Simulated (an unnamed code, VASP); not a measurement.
# Mo2W in VASP and in the unnamed code

```xyz
3
Lattice="-1.5840 1.5840 4.7539 1.5840 -1.5840 4.7539 1.5840 1.5840 -4.7539" Properties=species:S:1:pos:R:3 pbc="T T T"
Mo    0.0000    0.0000    3.1691
Mo    0.0000    0.0000    6.3387
W     0.0000    0.0000    0.0000
```

Alike in both runs: functional PBE; k mesh 16 × 16 × 16; occupations gaussian, width 0.1 eV; no spin polarisation.

The unnamed code relaxed the structure, and its values are those at the end. VASP's run is a single point on that final structure, the one shown.

|  | VASP | unnamed code |
| --- | --- | --- |
| version | VASP 6.6.1 | unnamed code |
| potentials or method | VASP PAW PBE potentials, release 64 (Mo_sv, W_sv) | scalar-relativistic, plane waves, PAW |
| plane-wave cutoff (eV) | 520 | 420 |
| valence electrons in the cell | 42 | 42 |

|  | VASP | unnamed code | unnamed code less VASP |
| --- | --- | --- | --- |
| gap on the k mesh at the Fermi level (eV) | none | none | - |
| pressure (GPa) | 0.5 | 0.0 | -0.51 |
| rms of the force components (eV/Å) | 0.005 | 0.001 | -0.0036 |

A gap of «none» marks a metal or a gap that the smearing closes. The functional is the same, so the differences come from potentials, cutoffs and numerics.

Spin-orbit coupling is off throughout.

Cost of the runs:

|  | VASP | unnamed code |
| --- | --- | --- |
| wall time | not given | 147 s |
| run on | 1 core | 1 thread |
| processor | AMD EPYC 7R13 | Intel Xeon at 2.5 GHz (Skylake/Cascade Lake) |
| launch command | `mpirun -np 1 vasp_std > vasp.out` | `dft run input.yaml --threads 1 --pin off --max-ram 2560MiB --backend cpu --events-out ev --progress --plain --runs-dir out` |

Each run was timed once on a host shared with other jobs, which can slow it. The unnamed code's time covers its whole relaxation, of 4 steps. The unnamed code was a development build. These times show the scale of the cost.
